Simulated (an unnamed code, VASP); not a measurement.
**La5O: VASP beside the unnamed code**

The input INCAR:

```
SYSTEM = La5O
PREC = Accurate
ENCUT = 520
EDIFF = 1E-7
ISMEAR = 0
SIGMA = 0.1
LREAL = .False.
LASPH = .True.
NELM = 60
ALGO = Normal
ISIF = 2
LWAVE = .False.
LCHARG = .True.
GGA = PE
LELF = .True.
LVHAR = .True.
NBANDS = 40
```

The input KPOINTS:

```
Automatic mesh
0
Gamma
  4 4 4
  0 0 0
```

File POSCAR:

```
La5O
1.0
   -3.0884293500      3.0884293500      4.7343953000
    3.0884293500     -3.0884293500      4.7343953000
    3.0884293500      3.0884293500     -4.7343953000
La O
5 1
Direct
    0.7500000000      0.2500000000      0.5000000000
    0.2500000000      0.7500000000      0.5000000000
    0.2949010500      0.2949010500      0.0000000000
    0.7050989500      0.7050989500      0.0000000000
    0.0000000000      0.0000000000      0.0000000000
    0.5000000000      0.5000000000      0.0000000000
```

Input for the unnamed code:

```yaml
crystal:
  lattice:
    - [-3.08842935, 3.08842935, 4.7343953]
    - [3.08842935, -3.08842935, 4.7343953]
    - [3.08842935, 3.08842935, -4.7343953]
  atoms:
    - { symbol: La, position: [0.75, 0.25, 0.5] }
    - { symbol: La, position: [0.25, 0.75, 0.5] }
    - { symbol: La, position: [0.29490105, 0.29490105, 0.0] }
    - { symbol: La, position: [0.70509895, 0.70509895, 0.0] }
    - { symbol: La, position: [0.0, 0.0, 0.0] }
    - { symbol: O, position: [0.5, 0.5, 0.0] }
basis:
  ecutwfc: 420
kpoints:
  mp_grid: { grid: [4, 4, 4] }
hamiltonian:
  xc: pbe
scf:
  occupations: { method: gaussian, width: 0.1 }
  lower_state_search: "off"
output:
  forces: true
  stress: true
  eigenvalues: true
```

Alike in both runs: task single point; functional PBE; k mesh 4 × 4 × 4; occupations gaussian, width 0.1 eV; no spin polarisation.

|  | VASP | unnamed code |
| --- | --- | --- |
| version | VASP 6.6.1 | unnamed code |
| potentials or method | VASP PAW PBE potentials, release 64 (La, O) | scalar-relativistic, plane waves, PAW |
| plane-wave cutoff (eV) | 520 | 420 |
| valence electrons in the cell | 61 | 61 |

```csv
,VASP,unnamed code,unnamed code less VASP
gap on the k mesh at the Fermi level (eV),none,none,-
pressure (GPa),10.6,10.6,+0.04
"traceless stress, the component that is largest in VASP (GPa)",10.33,10.38,+0.048
rms of the force components (eV/Å),0.299,0.297,-0.0016
```

Atom by atom the forces differ by 0.002 eV/Å (rms over components). A gap of «none» marks a metal or a gap that the smearing closes. With one functional, cell and mesh, what is left measures potentials, basis and numerics.

Spin-orbit coupling is off throughout.

How long it took:

- unnamed code: 20 s of wall time on 1 thread of an Intel Xeon at 2.5 GHz (Skylake/Cascade Lake), started by `dft run input.yaml --threads 1 --pin off --max-ram 2560MiB --backend cpu --events-out ev --progress --plain --runs-dir out`.

Each run was timed once on a host shared with other jobs, which can slow it. A run may also have computed things that aren't shown. The unnamed code was a development build. These times show the scale of the cost.
